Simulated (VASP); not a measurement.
# BeAl15N15 (a cell with a defect) in VASP: single point with PBE

Aim: the single point of BeAl15N15 (a cell with a defect) with PBE.

Program: VASP 6.6.1. These are calculated values, not measurements. Logs are shortened: lines on timing, memory, paths and dates and some standing lists are left out, and cuts for length are marked.

## (1) The cell of the first run

The cell holds a defect, 31 atoms: a = 6.260 Å, b = 6.260 Å, c = 10.035 Å, α = 90.00°, β = 90.00°, γ = 120.00°.

## (2) Single point, PBE

INCAR reads:

```
SYSTEM = BeAl15N15
PREC = Accurate ; ENCUT = 520
EDIFF = 1E-6 ; ISMEAR = -1
SIGMA = 0.01 ; LREAL = Auto
LASPH = .True. ; NELM = 120
ALGO = Normal ; ISIF = 2
LWAVE = .False. ; LCHARG = .True.
GGA = PE ; LELF = .True.
LVHAR = .True. ; NBANDS = 82
NELECT = 120.0 ; GGA_COMPAT = .False.
```

KPOINTS reads:

```
Automatic mesh
0
Gamma
  1 1 1
  0.25 0.25 0.25
```

POSCAR reads:

```
BeAl15N15
1.0
    6.2595139300      0.0000000600      0.0000000000
   -3.1297570200      5.4208980500      0.0000000000
    0.0000000000      0.0000000000     10.0348065100
Al Be N
15 1 15
Direct
    0.3341391062      0.1667852765      0.1927542896
    0.3291907728      0.1710168632      0.7519845044
    0.1613476520      0.3393671996      0.9960790963
    0.3340272019      0.6627990320      0.2525882285
    0.1455777322      0.7836515190      0.5098783913
    0.3373938099      0.6668278847      0.7497435045
    0.1620740207      0.8240830115      0.9960786977
    0.8379926267      0.1666830738      0.2525279384
    0.7168474574      0.3549542787      0.5098998167
    0.8333252253      0.1628752177      0.7498345875
    0.6766423131      0.3387080780      0.9962049582
    0.8325756633      0.6679719701      0.2477701984
    0.6663913858      0.8340699121      0.5035356681
    0.8295784678      0.6710830782      0.7528064435
    0.6653727135      0.8351123593      1.0018566865
    0.1357274830      0.3645126644      0.5215099060
    0.1666424588      0.3345316538      0.1880593311
    0.3318220675      0.1688290338      0.9478425907
    0.1664116411      0.3331536534      0.6832914011
    0.3266098189      0.6517958736      0.4436567856
    0.1665988629      0.8271411764      0.1914671696
    0.3332395774      0.6692295163      0.9376795647
    0.1688527937      0.8372769508      0.6899038854
    0.8484696751      0.1737082934      0.4436306764
    0.6736621982      0.3339441072      0.1914269097
    0.8312586017      0.1673503065      0.9378288451
    0.6629771632      0.3317640257      0.6899246132
    0.8325866111      0.6677347400      0.4396682682
    0.6673084718      0.8332447720      0.1928984877
    0.8309550968      0.6697666912      0.9401960058
    0.6674500727      0.8329486956      0.6899380664
```

Potentials or basis: VASP PAW PBE potentials, release 64 (Al, Be, N).

Command:

```bash
$ cat potpaw_PBE.64/Al/POTCAR potpaw_PBE.64/Be/POTCAR potpaw_PBE.64/N/POTCAR > POTCAR
$ mpirun -np 1 vasp_std > vasp.out
```

OUTCAR:

```text
SYSTEM = BeAl15N15
   PREC = Accurate
   ENCUT = 520
   EDIFF = 1E-6
   ISMEAR = -1
   LREAL = Auto
   LASPH = .True.
   NELM = 120
   ISIF = 2
   GGA = PE
   NELECT = 120.0

 ion  position               nearest neighbor table
   1  0.334  0.167  0.193-  17 1.82  25 1.84  21 1.84  18 2.46  11 2.71   7 2.71   3 2.72   4 3.16
                             8 3.16  12 3.18  12 3.18   8 3.21   4 3.21
   2  0.329  0.171  0.752-  19 1.89  23 1.91  27 1.91  18 1.97   3 3.05   6 3.08  10 3.08   7 3.09
                            11 3.09  14 3.13  14 3.13  10 3.18   6 3.18   5 3.21   9 3.21
   3  0.161  0.339  0.996-  22 1.88  26 1.88  18 1.91  17 1.93   1 2.72   7 3.03  11 3.03   6 3.04
                            10 3.05   2 3.05   8 3.11   4 3.12  15 3.13  15 3.13  11 3.23   7 3.23
   4  0.334  0.663  0.253-  17 1.89  21 1.90  29 1.90  20 1.92   5 3.09  15 3.09  13 3.10  12 3.10
                             8 3.11   3 3.12   7 3.14   8 3.15  12 3.16   1 3.16   1 3.21
   5  0.146  0.784  0.510-  20 1.83  23 1.83  28 1.85  16 2.60   9 2.68   6 2.94  14 2.99   4 3.09
                            13 3.11  12 3.14  13 3.17   2 3.21
   6  0.337  0.667  0.750-  22 1.89  31 1.89  19 1.93  23 1.93  16 2.83   5 2.94   3 3.04  13 3.05
                             7 3.06  14 3.07   2 3.08  15 3.09  10 3.10  10 3.15   2 3.18  14 3.19
   7  0.162  0.824  0.996-  22 1.86  30 1.88  18 1.93  21 1.96   1 2.71   3 3.03  14 3.04  11 3.04
                             6 3.06   2 3.09  12 3.09  15 3.12  15 3.14   4 3.14  11 3.22   3 3.23
   8  0.838  0.167  0.253-  17 1.90  25 1.90  29 1.90  24 1.92   9 3.09  15 3.09  13 3.10   4 3.11
                            12 3.11   3 3.11  11 3.14   4 3.15  12 3.16   1 3.16   1 3.21
   9  0.717  0.355  0.510-  24 1.83  27 1.83  28 1.85  16 2.60   5 2.68  10 2.94  14 2.99   8 3.09
                            13 3.12  12 3.14  13 3.17   2 3.21
  10  0.833  0.163  0.750-  31 1.89  26 1.89  19 1.93  27 1.93  16 2.83   9 2.94   3 3.05  13 3.05
                            11 3.06  14 3.07   2 3.08  15 3.09   6 3.10   6 3.15   2 3.18  14 3.19
  11  0.677  0.339  0.996-  26 1.86  30 1.88  18 1.93  25 1.96   1 2.71   3 3.03  14 3.04   7 3.04
                            10 3.06   2 3.09  12 3.09  15 3.12  15 3.14   8 3.14   7 3.22   3 3.23
  12  0.833  0.668  0.248-  29 1.87  21 1.90  25 1.90  28 1.93  15 3.06  11 3.09   7 3.09   4 3.10
                             8 3.11  13 3.14   5 3.14   9 3.14   8 3.16   4 3.16   1 3.18   1 3.18
  13  0.666  0.834  0.504-  31 1.87  28 1.91  24 1.94  20 1.94   6 3.05  10 3.05  14 3.06   4 3.10
                             8 3.10   5 3.11   9 3.12  12 3.14   9 3.17   5 3.17
  14  0.830  0.671  0.753-  31 1.87  30 1.88  23 1.94  27 1.94   5 2.99   9 2.99   7 3.04  11 3.04
                            13 3.06  10 3.07   6 3.07  15 3.07   2 3.13   2 3.13   6 3.19  10 3.19
  15  0.665  0.835  0.002-  30 1.90  22 1.91  26 1.91  29 1.92  12 3.06  14 3.07  10 3.09   4 3.09
                             8 3.09   6 3.09   7 3.12  11 3.12   3 3.13   3 3.13  11 3.14   7 3.14
  16  0.136  0.365  0.522-  19 1.66  24 1.77  20 1.77   9 2.60   5 2.60   6 2.83  10 2.83
  17  0.167  0.335  0.188-   1 1.82   4 1.89   8 1.90   3 1.93
  18  0.332  0.169  0.948-   3 1.91   7 1.93  11 1.93   2 1.97   1 2.46
  19  0.166  0.333  0.683-  16 1.66   2 1.89  10 1.93   6 1.93
  20  0.327  0.652  0.444-  16 1.77   5 1.83   4 1.92  13 1.94
  21  0.167  0.827  0.191-   1 1.84  12 1.90   4 1.90   7 1.96
  22  0.333  0.669  0.938-   7 1.86   3 1.88   6 1.89  15 1.91
  23  0.169  0.837  0.690-   5 1.83   2 1.91   6 1.93  14 1.94
  24  0.848  0.174  0.444-  16 1.77   9 1.83   8 1.92  13 1.94
[... 208 lines left out ...]
   GGA     = PE    functional components
   LHFCALC =     F    Hartree Fock is set to
   AEXX    =    0.0000 exact exchange contribution
   IVDW    =     0    specifies the selected vdW correction
   LEPSILON=     F    determine dielectric tensor
   LRPA    =     F    only Hartree local field effects (RPA)
 non-spin polarized calculation
  energy-cutoff  :      520.00
  volume of cell :      340.50
 maximum number of plane-waves:      9148
 NGX is ok and might be reduce to    48
   NGX = 23   NGY = 23   NGZ = 37

 number of electron     119.9999997 magnetization

 Free energy of the ion-electron system (eV)
  ---------------------------------------------------
  ext. energy  EPLUGINS =         0.00000000
  ---------------------------------------------------
  free energy    TOTEN  =      -241.24631253 eV

  energy without entropy =     -241.24631253  energy(sigma->0) =     -241.24631253

 E-fermi :   5.4072     XC(G=0): -10.4891

 val. band max:        5.1189402708   @ k =   0.5000   0.2500   0.2500
 cond. band min:       7.5604129663   @ k =   0.5000   0.2500   0.2500
 fundamental gap:      2.4414726956
 Fermi energy:         5.4071540190

 k-point     1 :       0.2500    0.2500    0.2500
  band No.  band energies     occupation
      1      -8.9734      2.00000
      2      -8.6215      2.00000
      3      -8.3164      2.00000
      4      -8.1939      2.00000
      5      -8.0599      2.00000
      6      -7.8949      2.00000
[... 439 lines left out ...]
     71      12.2365      0.00000
     72      12.3915      0.00000
 [bands above 72 left out]

------------------------ aborting loop because EDIFF is reached ----------------------------------------

  FORCE on cell =-STRESS in cart. coord.  units (eV):
  Direction    XX          YY          ZZ          XY          YZ          ZX
  --------------------------------------------------------------------------------------
  -------------------------------------------------------------------------------------
  Total      -18.0282381    -20.5397405    -16.6376841     -2.1773598      0.5640501     -1.0333682
  in kB      -84.8287393    -96.6461769    -78.2857292    -10.2451880      2.6540395     -4.8623345
  external PRESSURE =     -86.5868818 kB  Pullay stress =       0.0000000 kB

 VOLUME and BASIS-vectors are now :
 -----------------------------------------------------------------------------
  energy-cutoff  :      520.00
  volume of cell :      340.50
      direct lattice vectors                 reciprocal lattice vectors
     6.259513930  0.000000060  0.000000000     0.159756813  0.092235641  0.000000000
    -3.129757020  5.420898050  0.000000000    -0.000000002  0.184471279  0.000000000
     0.000000000  0.000000000 10.034806510     0.000000000  0.000000000  0.099653142

 POSITION                                       TOTAL-FORCE (eV/Angst)
 -----------------------------------------------------------------------------------
      1.56955      0.90413      1.93425         0.171611     -0.118651      0.002097
      1.52533      0.92706      7.54602         0.132267     -0.066009      0.006297
     -0.05218      1.83968      9.99546        -0.147569      0.075721     -0.008518
      0.01645      3.59297      2.53467         0.106620     -0.067191     -0.008624
     -1.54139      4.24809      5.11653        -0.017160      0.060607      0.062148
      0.02491      3.61481      7.52353         0.097703     -0.064487     -0.013843
[... 23 lines left out ...]
      3.10517      3.63074      9.43468         0.182358     -0.106609     -0.034185
      1.57099      4.51533      6.92340        -0.165325      0.088273     -0.013292
 -----------------------------------------------------------------------------------
    total drift:                                0.001986      0.003429     -0.003351

  FREE ENERGIE OF THE ION-ELECTRON SYSTEM (eV)
  ---------------------------------------------------
  free  energy   TOTEN  =      -241.2463125322 eV

  energy  without entropy=     -241.2463125322  energy(sigma->0) =     -241.24631253
```

OSZICAR:

```text
N       E                     dE             d eps       ncg     rms          rms(c)
DAV:   1     0.499520854362E+03    0.49952E+03   -0.55564E+04   984   0.131E+03
DAV:   2    -0.218357251638E+03   -0.71788E+03   -0.69140E+03  1204   0.267E+02
DAV:   3    -0.275356638444E+03   -0.56999E+02   -0.56570E+02  1192   0.814E+01
DAV:   4    -0.276475639471E+03   -0.11190E+01   -0.11148E+01  1232   0.129E+01
DAV:   5    -0.276501240182E+03   -0.25601E-01   -0.25570E-01  1264   0.187E+00    0.326E+01
DAV:   6    -0.241887235261E+03    0.34614E+02   -0.14014E+02  1152   0.338E+01    0.117E+01
DAV:   7    -0.241573341208E+03    0.31389E+00   -0.42570E+00  1152   0.679E+00    0.777E+00
DAV:   8    -0.241252184773E+03    0.32116E+00   -0.62583E-01  1200   0.374E+00    0.117E+00
DAV:   9    -0.241244853093E+03    0.73317E-02   -0.15594E-01  1176   0.148E+00    0.835E-01
DAV:  10    -0.241243886542E+03    0.96655E-03   -0.14434E-02  1200   0.479E-01    0.547E-01
DAV:  11    -0.241245596277E+03   -0.17097E-02   -0.65865E-03  1144   0.330E-01    0.209E-01
DAV:  12    -0.241246311663E+03   -0.71539E-03   -0.19549E-03  1120   0.194E-01    0.114E-01
DAV:  13    -0.241246292562E+03    0.19101E-04   -0.10552E-03  1240   0.130E-01    0.694E-02
DAV:  14    -0.241246290752E+03    0.18099E-05   -0.24627E-04  1184   0.701E-02    0.423E-02
DAV:  15    -0.241246302314E+03   -0.11562E-04   -0.79634E-05  1144   0.336E-02    0.205E-02
DAV:  16    -0.241246310888E+03   -0.85732E-05   -0.32602E-05  1208   0.232E-02    0.450E-03
DAV:  17    -0.241246312090E+03   -0.12026E-05   -0.68464E-06  1208   0.101E-02    0.557E-03
DAV:  18    -0.241246312532E+03   -0.44200E-06   -0.69955E-07   768   0.342E-03
   1 F= -.24124631E+03 E0= -.24124631E+03  d E =-.618808E-13
```

stdout:

```text
POSCAR found type information on POSCAR AlBeN
 POSCAR found :  3 types and      31 ions
 scaLAPACK will be used
 LDA part: xc-table for (Slater+PW92), standard interpolation
 POSCAR, INCAR and KPOINTS ok, starting setup
 FFT: planning ... GRIDC
 FFT: planning ... GRID_SOFT
 FFT: planning ... GRID
 WAVECAR not read
 entering main loop
 the old and the new charge density differ
 old charge density:   122.00000 new  120.00000
    0.326E+01
```

Run time: 6.6 min. Hardware: 1 thread of Intel Xeon 8481C, shared host; peak memory 0.48 GiB.

What came out:

- Free energy: -241.2463 eV
- Largest force: 0.281 eV/Å

Forces on the atoms (eV/Å):
```
Al   0.172 -0.119  0.002
Al   0.132 -0.066  0.006
Al  -0.148  0.076 -0.009
Al   0.107 -0.067 -0.009
Al  -0.017  0.061  0.062
Al   0.098 -0.064 -0.014
Al  -0.090  0.072  0.030
Al   0.129 -0.065 -0.007
Al  -0.062 -0.028  0.073
Al   0.081 -0.047 -0.006
Al  -0.105  0.036  0.005
Al   0.102 -0.054  0.003
Al  -0.092  0.050 -0.002
Al   0.109 -0.073  0.000
Al  -0.140  0.086  0.007
Be  -0.091  0.049 -0.173
N   -0.247  0.116  0.069
N    0.171 -0.097 -0.026
N   -0.150  0.126 -0.001
N    0.216 -0.013  0.036
N   -0.108  0.129 -0.053
N    0.188 -0.110  0.029
N   -0.155  0.083  0.027
N    0.120 -0.172  0.030
N   -0.173  0.047 -0.049
N    0.199 -0.108  0.016
N   -0.134  0.077  0.026
N    0.040 -0.011 -0.040
N   -0.169  0.105  0.014
N    0.182 -0.107 -0.034
N   -0.165  0.088 -0.013
```

Caveat: the k points lie up to 0.58 Å⁻¹ apart; the cell carries a net charge on a neutralising background, which shifts energy and pressure; the cell is charged against a uniform background, so pressure and absolute levels hang on convention.
